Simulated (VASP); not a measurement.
Set up this calculation in VASP 6.6.1, as the native input.

```
Task                   : relaxation of cell and atoms
Functional             : LDA
Potentials or basis    : VASP PAW LDA potentials, release 64 (Sn_d, Ge_d)
Cutoff                 : 600 eV
k mesh                 : 12 × 12 × 12
Occupations            : fermi-dirac, width 0.15 eV
Spin                   : no spin polarisation
Target pressure        : 4 GPa
Dipole correction      : no
Further INCAR settings : ALGO = Normal; EDIFF = 1e-06; IBRION = 2; EDIFFG = -0.001; NSW = 80; ISIF = 3
```

The structure of SnGe2 lies in POSCAR:

```
SnGe2
1.0
    0.0000000000      3.3099003037      3.3099003037
    3.3099003037      0.0000000000      3.3099003037
    3.3099003037      3.3099003037      0.0000000000
Sn Ge
1 2
Direct
    0.0000000000      0.0000000000      0.0000000000
    0.7500000000      0.7500000000      0.7500000000
    0.2500000000      0.2500000000      0.2500000000
```

The input as run:

INCAR

```
ALGO     = Normal         # electronic algorithm
EDIFF    = 1E-6           # SCF threshold, eV
EDIFFG   = -0.001         # ionic threshold
ENCUT    = 600            # plane-wave cutoff, eV
GGA      = CA             # functional
IBRION   = 2              # ionic algorithm
ISIF     = 3              # what is computed and relaxed
ISMEAR   = -1             # smearing method
LASPH    = True           # aspherical terms in the spheres
LCHARG   = False          # write CHGCAR
LREAL    = False          # projectors in reciprocal space
LWAVE    = False          # write WAVECAR
NELM     = 80             # most SCF steps
NSW      = 80             # ionic steps
PREC     = Accurate       # precision mode
PSTRESS  = 40.0         
SIGMA    = 0.15           # smearing width, eV
```

KPOINTS

```
k-points
0
Gamma
  12 12 12
```

Potentials or basis: VASP PAW LDA potentials, release 64 (Sn_d, Ge_d).

The run is started by

```sh
$ cat potpaw_LDA.64/Sn_d/POTCAR potpaw_LDA.64/Ge_d/POTCAR > POTCAR
$ mpirun -np 1 vasp_std > vasp.out
```

Results of the run:

```yaml
Relaxed_volume: 22.78 Å³/atom
Relaxed_cell: a = 4.589 Å, b = 4.589 Å, c = 4.589 Å, α = 60.00°, β = 60.00°, γ = 60.00°
Space_group_after_relaxing_to_0.1_Å: Fm-3m (No. 225)
Energy_change_on_relaxing_the_run_minimises_the_enthalpy: +16.8 meV/atom
Ionic_steps: 15
Pressure_after_relaxing: 4.0 GPa
Band_gap_on_the_k_mesh: zero (bands 21 and 22 overlap by 1.81 eV)
```

Caveat: the cell is relaxed towards a set pressure, so the run minimises the enthalpy, not the energy; spin-orbit coupling is left out, which moves the levels of the heavy elements.

Wall time 29 min on 1 thread of AMD EPYC 7R13 (shared host), peak memory 0.3 GiB.
